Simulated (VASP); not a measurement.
Input of a VASP 6.6.1 run:

INCAR

```
SYSTEM = ZrTi2B3
PREC     = Accurate       ! precision mode
ENCUT    = 500            ! plane-wave cutoff, eV
EDIFF    = 1E-6           ! SCF threshold, eV
ISMEAR   = 0              ! smearing method
SIGMA    = 0.2            ! smearing width, eV
LREAL    = .False.        ! projectors in reciprocal space
LASPH    = .True.         ! aspherical terms in the spheres
NELM     = 120            ! most SCF steps
ALGO     = Normal         ! electronic algorithm
ISIF     = 2              ! what is computed and relaxed
LWAVE    = .False.        ! write WAVECAR
LCHARG   = .False.        ! write CHGCAR
GGA      = PE             ! functional
NBANDS   = 32             ! bands
GGA_COMPAT= .False.
```

File KPOINTS:

```
regular mesh
0
Gamma
  5 5 3
  0 0 0
```

POSCAR

```
ZrTi2B3
1.0
    3.1548976986      0.0000000000      0.0000000000
    0.0000000000      3.1548976986      0.0000000000
    0.0000000000      0.0000000000      8.5106299640
Zr Ti B
1 2 3
Direct
    0.5000000000      0.5000000000      0.0000000000
    0.0000000000      0.0000000000      0.2471037666
    0.0000000000      0.0000000000      0.7528962334
    0.0000000000      0.0000000000      0.5000000000
    0.0000000000      0.5000000000      0.5000000000
    0.5000000000      0.0000000000      0.5000000000
```

Potentials or basis: VASP PAW PBE potentials, release 64 (Zr_sv, Ti_sv, B).

Command:

```bash
$ cat potpaw_PBE.64/Zr_sv/POTCAR potpaw_PBE.64/Ti_sv/POTCAR potpaw_PBE.64/B/POTCAR > POTCAR
$ mpirun -np 1 vasp_std > vasp.out
```

(1) What does it give for the largest force?

(2) Predict the pressure.

Answers

(1) 0.013 eV/Å.

(2) 0.0 GPa.

Caveat: the k points lie up to 0.40 Å⁻¹ apart, too coarse for converged energies and pressures of a metal; an odd number of electrons without spin polarisation forces a metal; a magnetic or distorted state may lie lower.

The PBE single point behind this (6 atoms in its input) took 23 s of wall time on one MPI rank of Intel Xeon 8481C. The host was shared with other jobs, which can slow a run.
